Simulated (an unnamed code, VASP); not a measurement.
# HgTe in VASP and in the unnamed code

```
CELL_PARAMETERS angstrom
0.00000 3.22350 3.22350
3.22350 0.00000 3.22350
3.22350 3.22350 0.00000
ATOMIC_POSITIONS crystal
Hg 0.99776 0.99776 0.99776
Te 0.75000 0.75000 0.75000
```

Change from the starting cell: all Hg atoms moved +0.025 Å, as atom 1 towards its neighbour atom 2 (Te) at 2.792 Å.

Alike in both runs: task single point; functional PBEsol; k mesh 14 × 14 × 14; occupations gaussian, width 0.15 eV; no spin polarisation.

```csv
,VASP,unnamed code
version,VASP 6.6.1,unnamed code
potentials or method,"VASP PAW PBE potentials, release 64 (Hg, Te)","scalar-relativistic, plane waves, PAW"
plane-wave cutoff (eV),520,420
valence electrons in the cell,18,36
```

```tsv
	VASP	unnamed code	unnamed code less VASP
gap on the k mesh at the Fermi level (eV)	none	none	-
pressure (GPa)	1.4	1.3	-0.12
traceless stress, the component that is largest in VASP (GPa)	0.22	0.21	-0.006
rms of the force components (eV/Å)	0.061	0.059	-0.0017
```

VASP's potentials were made for PBE, not for PBEsol. Atom by atom the forces differ by 0.002 eV/Å (rms over components). A gap of «none» marks a metal or a gap that the smearing closes. VASP's potentials hold 18 valence electrons a cell and the unnamed code's 36, so a difference there can come from the potentials and not from the codes.

Spin-orbit coupling is off throughout.

How long it took:

|  | VASP | unnamed code |
| --- | --- | --- |
| wall time | not given | 40 s |
| run on | 1 core | 1 thread |
| processor | AMD EPYC 9R45 (Zen 5) | Arm Neoverse V1 |
| launch command | `mpirun -np 1 vasp_std > vasp.out` | `dft run input.yaml --threads 1 --pin off --max-ram 2560MiB --backend cpu --events-out ev --progress --plain --runs-dir out` |

Each time is that of a single run on a shared host, so it is rough. A time includes anything else that the run computed. The unnamed code was a development build. These times show the scale of the cost.
